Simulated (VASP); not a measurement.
A run of VASP 6.6.1:

INCAR

```
SYSTEM = Cd
ALGO = Fast
EDIFF = 1E-6
ENCUT = 520
GGA = PE
ISIF = 2
ISMEAR = 0
LASPH = .TRUE.
LCHARG = .FALSE.
LREAL = .FALSE.
LWAVE = .FALSE.
NBANDS = 58
NELM = 80
PREC = Accurate
SIGMA = 0.1
```

KPOINTS

```
k-points
0
G
  4 4 4
  0 0 0
```

Contents of POSCAR:

```
Cd
1.0
    5.4632639691     -3.8613006195      0.0000000000
    5.4632639691      3.8613006195      0.0000000000
   -2.2541824714      0.0000000000      4.5609822756
Cd
8
Direct
    0.8260000000      0.8260000000      0.1740000000
    0.1740000000      0.1740000000      0.8260000000
    0.2480000000      0.2480000000      0.1860000000
    0.7520000000      0.7520000000      0.8140000000
    0.7691000000      0.3029000000      0.1810000000
    0.6971000000      0.2309000000      0.8190000000
    0.2309000000      0.6971000000      0.8190000000
    0.3029000000      0.7691000000      0.1810000000
```

Potentials or basis: VASP PAW PBE potentials, release 64 (Cd).

The run is started by

```console
$ cat potpaw_PBE.64/Cd/POTCAR > POTCAR
$ mpirun -np 1 vasp_std > vasp.out
```

Hardware: 1 thread of Intel(R) Xeon(R) Platinum 8259CL CPU @ 2.50GHz (Skylake/Cascade Lake) (shared host).

Problem. How long does it take, and how much memory?

Solution. It took 3.6 min on 1 thread of Intel(R) Xeon(R) Platinum 8259CL CPU @ 2.50GHz (Skylake/Cascade Lake), with other jobs on the host, peak memory 0.39 GiB. Counts: scf iterations 12, k points 24.
